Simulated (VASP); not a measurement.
# Zr2C (R-3m) in VASP: single point with PBE

Aim: the single point of Zr2C with PBE.

All numbers are computed with VASP 6.6.1; they aren't measurements. Logs are shortened: lines on timing, memory, paths and dates and some standing lists are left out, and cuts for length are marked.

## Step 1: The cell of the first run

Symmetry: R-3m, No. 166, trigonal system. The conventional cell has a = 3.337 Å, b = 3.337 Å, c = 16.146 Å, α = 90.00°, β = 90.00°, γ = 120.00°. Zr (site symmetry 3m) has 3 C at 2.30 Å within 3.0 Å. C (site symmetry -3m) has 6 Zr at 2.30 Å within 3.0 Å.

## Step 2: Single point, PBE

INCAR

```
  PREC = Accurate
  ENCUT = 520
  EDIFF = 1E-6
  ISMEAR = 0
  SIGMA = 0.1
  LREAL = F
  LASPH = T
  NELM = 60
  ALGO = Normal
  ISIF = 2
  LWAVE = F
  LCHARG = F
  GGA = PE
  NBANDS = 21
```

KPOINTS

```
regular mesh
0
Gamma
  15 15 15
```

POSCAR

```
Zr2C
1.0
    1.6684375220      0.9632728525      5.3821571953
   -1.6684375220      0.9632728525      5.3821571953
    0.0000000000     -1.9265457049      5.3821571953
Zr C
2 1
Direct
    0.2443575926      0.2443575926      0.2443575926
    0.7556424074      0.7556424074      0.7556424074
    0.5000000000      0.5000000000      0.5000000000
```

Potentials or basis: VASP PAW PBE potentials, release 64 (Zr_sv, C).

Command:

```
> cat potpaw_PBE.64/Zr_sv/POTCAR potpaw_PBE.64/C/POTCAR > POTCAR
> mpirun -np 1 vasp_std > vasp.out
```

OUTCAR:

```text
PREC = Accurate
   ENCUT = 520
   EDIFF = 1E-6
   ISMEAR = 0
   LREAL = F
   LASPH = T
   NELM = 60
   ISIF = 2
   GGA = PE

 ion  position               nearest neighbor table
   1  0.244  0.244  0.244-   3 2.30   3 2.30   3 2.30   2 3.16   2 3.16   2 3.16   2 3.46   2 3.46
                             2 3.46
   2  0.756  0.756  0.756-   3 2.30   3 2.30   3 2.30   1 3.16   1 3.16   1 3.16   1 3.46   1 3.46
                             1 3.46
   3  0.500  0.500  0.500-   1 2.30   1 2.30   2 2.30   2 2.30   1 2.30   2 2.30

  LATTYP: Found a trigonal (rhomboedric) cell.
 ALAT       =     5.7165719123
 COS(alpha) =     0.8296357169

  Lattice vectors:

 A1 = (   1.6684375220,   0.9632728525,   5.3821571953)
 A2 = (  -1.6684375220,   0.9632728525,   5.3821571953)
 A3 = (   0.0000000000,  -1.9265457049,   5.3821571953)

Analysis of symmetry for initial positions (statically):
=====================================================================
 Subroutine PRICEL returns:
 Original cell was already a primitive cell.

 Routine SETGRP: Setting up the symmetry group for a
 trigonal (rhombohedral) supercell.

 Subroutine GETGRP returns: Found 12 space group operations
 (whereof 12 operations were pure point group operations)
 out of a pool of 12 trial point group operations.

The static configuration has the point symmetry D_3d.

Analysis of symmetry for dynamics (positions and initial velocities):
=====================================================================
 Subroutine PRICEL returns:
 Original cell was already a primitive cell.

 Routine SETGRP: Setting up the symmetry group for a
 trigonal (rhombohedral) supercell.

 Subroutine GETGRP returns: Found 12 space group operations
 (whereof 12 operations were pure point group operations)
 out of a pool of 12 trial point group operations.

The dynamic configuration has the point symmetry D_3d.

 Subroutine INISYM returns: Found 12 space group operations
 (whereof 12 operations are pure point group operations),
 and found     1 'primitive' translations

----------------------------------------------------------------------------------------

                                     Primitive cell

  volume of cell :      51.8999

  direct lattice vectors                    reciprocal lattice vectors
     1.668437522  0.963272853  5.382157195     0.299681584  0.173021243  0.061933036
    -1.668437522  0.963272853  5.382157195    -0.299681584  0.173021243  0.061933036
     0.000000000 -1.926545705  5.382157195     0.000000000 -0.346042487  0.061933036

  length of vectors
     5.716571912  5.716571912  5.716571912     0.351541041  0.351541041  0.351541041

  position of ions in fractional coordinates (direct lattice)
     0.244357593  0.244357593  0.244357593
     0.755642407  0.755642407  0.755642407
     0.500000000  0.500000000  0.500000000

  ion indices of the primitive-cell ions
   primitive index   ion index
                 1           1
                 2           2
                 3           3

----------------------------------------------------------------------------------------

 KPOINTS: regular mesh

Automatic generation of k-mesh.
 Grid dimensions read from file:
 generate k-points for:   15   15   15

 Generating k-lattice:

  Cartesian coordinates                     Fractional coordinates (reciprocal lattice)
     0.019978772  0.011534750  0.004128869     0.066666667  0.000000000 -0.000000000
    -0.019978772  0.011534750  0.004128869     0.000000000  0.066666667 -0.000000000
     0.000000000 -0.023069499  0.004128869     0.000000000  0.000000000  0.066666667

  Length of vectors
     0.023436069  0.023436069  0.023436069

  Shift w.r.t. Gamma in fractional coordinates (k-lattice)
     0.000000000  0.000000000  0.000000000

 Subroutine IBZKPT returns following result:
 ===========================================

 Found    344 irreducible k-points:

 Following reciprocal coordinates:
            Coordinates               Weight
  0.000000  0.000000  0.000000      1.000000
  0.066667  0.000000  0.000000      6.000000
  0.133333  0.000000  0.000000      6.000000
  0.200000  0.000000  0.000000      6.000000
  0.266667  0.000000  0.000000      6.000000
  0.333333  0.000000  0.000000      6.000000
[... 16 lines left out ...]
  0.133333  0.133333  0.000000      6.000000
  0.200000  0.133333  0.000000     12.000000
 [... further k-points ...]
   k-points           NKPTS =    344   k-points in BZ     NKDIM =    344   number of bands    NBANDS=     21
   number of dos      NEDOS =    301   number of ions     NIONS =      3
   total plane-waves  NPLWV = 110592
   dimension x,y,z NGX =    48 NGY =   48 NGZ =   48
   dimension x,y,z NGXF=    96 NGYF=   96 NGZF=   96
   ions per type =               2   1
   NGX,Y,Z   is equivalent  to a cutoff of  13.96, 13.96, 13.96 a.u.
   NGXF,Y,Z  is equivalent  to a cutoff of  27.92, 27.92, 27.92 a.u.
 SYSTEM =  unknown system
   PREC   = accura    normal or accurate (medium, high low for compatibility)
   ISTART =      0    job   : 0-new  1-cont  2-samecut
   ICHARG =      2    charge: 1-file 2-atom 10-const
   ISPIN  =      1    spin polarized calculation?
   LNONCOLLINEAR =      F non collinear calculations
   LSORBIT =      F    spin-orbit coupling
   LASPH  =      T    aspherical Exc in radial PAW
   ENCUT  =  520.0 eV  38.22 Ry    6.18 a.u.  10.63 10.63 10.63*2*pi/ulx,y,z
   NELM   =     60;   NELMIN=  2; NELMDL= -5     # of ELM steps
   EDIFF  = 0.1E-05   stopping-criterion for ELM
   LREAL  =      F    real-space projection
   EDIFFG = 0.1E-04   stopping-criterion for IOM
   NSW    =      0    number of steps for IOM
   IBRION =     -1    ionic relax: 0-MD 1-quasi-New 2-CG
   NFREE  =      0    steps in history (QN), initial steepest desc. (CG)
   ISIF   =      2    stress and relaxation
   ISYM   =      2    0-nonsym 1-usesym 2-fastsym
   POTIM  = 0.5000    time-step for ionic-motion
   TEBEG  =    0.0;   TEEND  =   0.0 temperature during run
   PSTRESS=    0.0 pullay stress
   NELECT =      28.0000    total number of electrons
   NUPDOWN=      -1.0000    fix difference up-down
   EMIN   =  10.00;   EMAX   =-10.00  energy-range for DOS
   EFERMI =   0.00;   METHOD = LEGACY
   ISMEAR =     0;   SIGMA  =   0.10  broadening in eV -4-tet -1-fermi 0-gaus
   EFERMI_NEDOS =   21; number of points for ismear=-14 and -15
   IALGO  =     38    algorithm
   IMIX   =      4    mixing-type and parameters
     AMIX     =   0.40;   BMIX     =  1.00
     AMIX_MAG =   1.60;   BMIX_MAG =  1.00
  volume/ion in A,a.u.               =      17.30       116.75
  Fermi-wavevector in a.u.,A,eV,Ry     =   1.332719  2.518473 24.165846  1.776140
  Thomas-Fermi vector in A             =   2.461632
   LORBIT       =      0    0 simple, 1 ext, 2 COOP (PROOUT), +10 PAW based schemes
   GGA     = PE    functional components
   LHFCALC =     F    Hartree Fock is set to
   AEXX    =    0.0000 exact exchange contribution
   IVDW    =     0    specifies the selected vdW correction
   LEPSILON=     F    determine dielectric tensor
   LRPA    =     F    only Hartree local field effects (RPA)
 non-spin polarized calculation
 Gauss-broadening in eV      SIGMA  =   0.10
  energy-cutoff  :      520.00
  volume of cell :       51.90
 maximum number of plane-waves:      1431
 NGX is ok and might be reduce to    48
   NGX = 21   NGY = 21   NGZ = 21

 number of electron      28.0000000 magnetization

 Free energy of the ion-electron system (eV)
  ---------------------------------------------------
  ext. energy  EPLUGINS =         0.00000000
  ---------------------------------------------------
  free energy    TOTEN  =       -28.18774942 eV

  energy without entropy =      -28.17966020  energy(sigma->0) =      -28.18370481

 E-fermi :   8.7771     XC(G=0): -11.3234

 val. band max:        8.7733833759   @ k =  -0.3333  -0.4667   0.2667
 cond. band min:       8.7844253943   @ k =  -0.4667   0.4667   0.3333
 fundamental gap:      0.0110420184
 Fermi energy:         8.7770709869

 k-point     1 :       0.0000    0.0000    0.0000
  band No.  band energies     occupation
      1     -39.7979      2.00000
      2     -39.6809      2.00000
      3     -18.3280      2.00000
      4     -17.5630      2.00000
      5     -17.5630      2.00000
      6     -17.4865      2.00000
[... 13 lines left out ...]
     20      12.8812      0.00000
     21      12.8812      0.00000

 k-point     2 :       0.0667    0.0000    0.0000
  band No.  band energies     occupation
      1     -39.7940      2.00000
      2     -39.6795      2.00000
      3     -18.3166      2.00000
      4     -17.5905      2.00000
      5     -17.5694      2.00000
      6     -17.4896      2.00000
[... 13 lines left out ...]
     20      12.9172      0.00000
     21      13.1380      0.00000

 k-point     3 :       0.1333    0.0000    0.0000
  band No.  band energies     occupation
      1     -39.7830      2.00000
      2     -39.6757      2.00000
      3     -18.2838      2.00000
      4     -17.6646      2.00000
      5     -17.5875      2.00000
      6     -17.5575      2.00000
[... 13 lines left out ...]
     20      12.9586      0.00000
     21      13.7283      0.00000
[... 457 lines left out ...]
 k-point    23 :       0.1333    0.1333    0.0000
  band No.  band energies     occupation
      1     -39.7820      2.00000
      2     -39.6767      2.00000
      3     -18.2776      2.00000
      4     -17.6617      2.00000
      5     -17.5970      2.00000
      6     -17.5724      2.00000
[... 13 lines left out ...]
     20      13.2560      0.00000
     21      13.7927      0.00000

 k-point    24 :       0.2000    0.1333    0.0000
  band No.  band energies     occupation
      1     -39.7713      2.00000
      2     -39.6738      2.00000
      3     -18.2467      2.00000
      4     -17.7236      2.00000
      5     -17.6564      2.00000
      6     -17.5938      2.00000
[... 13 lines left out ...]
     20      13.2894      0.00000
     21      14.1190      0.00000

 [... further k-points ...]

------------------------ aborting loop because EDIFF is reached ----------------------------------------

  FORCE on cell =-STRESS in cart. coord.  units (eV):
  Direction    XX          YY          ZZ          XY          YZ          ZX
  --------------------------------------------------------------------------------------
  -------------------------------------------------------------------------------------
  Total        0.0194448      0.0194448      0.0574238      0.0000000      0.0000000      0.0000000
  in kB        0.6002721      0.6002721      1.7727013      0.0000000      0.0000000      0.0000000
  external PRESSURE =       0.9910819 kB  Pullay stress =       0.0000000 kB

 VOLUME and BASIS-vectors are now :
 -----------------------------------------------------------------------------
  energy-cutoff  :      520.00
  volume of cell :       51.90
      direct lattice vectors                 reciprocal lattice vectors
     1.668437522  0.963272853  5.382157195     0.299681584  0.173021243  0.061933036
    -1.668437522  0.963272853  5.382157195    -0.299681584  0.173021243  0.061933036
     0.000000000 -1.926545705  5.382157195     0.000000000 -0.346042487  0.061933036

 POSITION                                       TOTAL-FORCE (eV/Angst)
 -----------------------------------------------------------------------------------
      0.00000      0.00000      3.94551         0.000000      0.000000      0.018955
      0.00000      0.00000     12.20096         0.000000     -0.000000     -0.018955
      0.00000      0.00000      8.07324        -0.000000      0.000000      0.000000
 -----------------------------------------------------------------------------------
    total drift:                                0.000000      0.000000      0.000000

  FREE ENERGIE OF THE ION-ELECTRON SYSTEM (eV)
  ---------------------------------------------------
  free  energy   TOTEN  =       -28.1877494227 eV

  energy  without entropy=      -28.1796602044  energy(sigma->0) =      -28.18370481
```

Run time: 35 min. Hardware: 1 thread of Intel Xeon 8259CL, shared host; peak memory 0.53 GiB.

Results:

```yaml
Free_energy: -28.1877 eV
Pressure: 0.1 GPa
Largest_force: 0.019 eV/Å
Band_gap_on_the_k_mesh: zero (bands 14 and 15 overlap by 1.15 eV)
```

Forces in eV/Å, atoms in the order of the input:
```
Zr   0.000  0.000  0.019
Zr   0.000  0.000 -0.019
C    0.000  0.000  0.000
```
